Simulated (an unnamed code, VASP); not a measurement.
## One calculation of BaTiO3, two programs

```xyz
5
Lattice="3.9998 0.0200 0.0200 0.0200 3.9998 0.0200 0.0201 0.0201 4.0180" Properties=species:S:1:pos:R:3 pbc="T T T"
Ba    0.0000    0.0000    0.0000
Ti    2.0199    2.0199    2.0290
O     2.0099    2.0099    0.0200
O     2.0099    0.0200    2.0190
O     0.0200    2.0099    2.0190
```

Change from the starting cell: equal xy, yz and zx shear strains of +1 %, PAW files.

Alike in both runs: task electric field gradients; functional PBEsol; k mesh 7 × 7 × 7; occupations fermi-dirac, width 0.03 eV; no spin polarisation.

|  | VASP | unnamed code |
| --- | --- | --- |
| version | VASP 6.6.1 | unnamed code |
| potentials or method | VASP PAW PBE potentials, release 64 (Ba_sv, Ti_sv, O) | PAW with the unnamed code's default frozen-core files, scalar-relativistic |
| plane-wave cutoff (eV) | 520 | 420 |
| valence electrons in the cell | 40 | 40 |

The unnamed code gave:

| Quantity | Value |
| --- | --- |
| gap on the k mesh at the Fermi level (eV) | 1.79 |
| pressure (GPa) | -4.6 |
| traceless stress, the component that is largest in VASP (GPa) | -1.19 |
| size of Vzz on the site where it differs most (V/Å²) | 12.4 |

Q: Estimate VASP's values.

A: gap on the k mesh at the Fermi level (eV): 1.73; pressure (GPa): -2.8; traceless stress, the component that is largest in VASP (GPa): -1.23; size of Vzz on the site where it differs most (V/Å²): 13.4.

VASP's potentials were made for PBE, not for PBEsol. The functional is the same, so the differences come from potentials, cutoffs and numerics.

Spin-orbit coupling is off throughout.

Cost of the runs:

- unnamed code: 4.7 s of wall time on 2 threads of an Intel Xeon Platinum 8488C (Sapphire Rapids), started by `dft run input.yaml --threads 2 --pin off --max-ram 8192MiB --backend cpu --events-out ev --progress --plain --runs-dir out`.

Each time is that of a single run on a host shared with other jobs, which can slow it. A time includes anything else that the run computed. The unnamed code was a development build. These times show the scale of the cost.
